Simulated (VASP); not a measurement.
Wanted: the native input for a VASP 6.6.1 run.

```
Task                   : single point
Functional             : PBE
Potentials or basis    : VASP PAW PBE potentials, release 64 (Yb)
Cutoff                 : 520 eV
k mesh                 : 15 × 15 × 15
Occupations            : fermi-dirac, width 0.05 eV
Spin                   : no spin polarisation
Dipole correction      : no
Further INCAR settings : ALGO = Normal; EDIFF = 1e-06; NBANDS = 18
```

The structure of Yb lies in POSCAR:

```
Yb
1.0
   -2.0793297328      2.0793297328      2.0793297328
    2.0793297328     -2.0793297328      2.0793297328
    2.0793297328      2.0793297328     -2.0793297328
Yb
1
Direct
    0.0000000000      0.0000000000      0.0000000000
```

This isn't the form of Yb at room conditions, which is fcc.

The input as run:

INCAR

```
PREC = Accurate ; ENCUT = 520
EDIFF = 1E-6 ; ISMEAR = -1
SIGMA = 0.05 ; LREAL = F
LASPH = T ; NELM = 100
ALGO = Normal ; ISIF = 2
LWAVE = F ; LCHARG = F
GGA = PE ; NBANDS = 18
```

KPOINTS

```
regular mesh
0
Gamma
  15 15 15
```

Potentials or basis: VASP PAW PBE potentials, release 64 (Yb).

Launch:

```console
$ cat potpaw_PBE.64/Yb/POTCAR > POTCAR
$ mpirun -np 1 vasp_std > vasp.out
```

It gave:

```yaml
Pressure: -0.4 GPa
Band_gap_on_the_k_mesh: zero (bands 12 and 13 overlap by 0.64 eV)
```

Caveat: spin-orbit coupling is left out, which moves the levels of the heavy elements.

Wall time 2.7 min on 1 thread of Intel(R) Xeon(R) Platinum 8488C (Sapphire Rapids), on a shared host, peak memory 0.23 GiB.
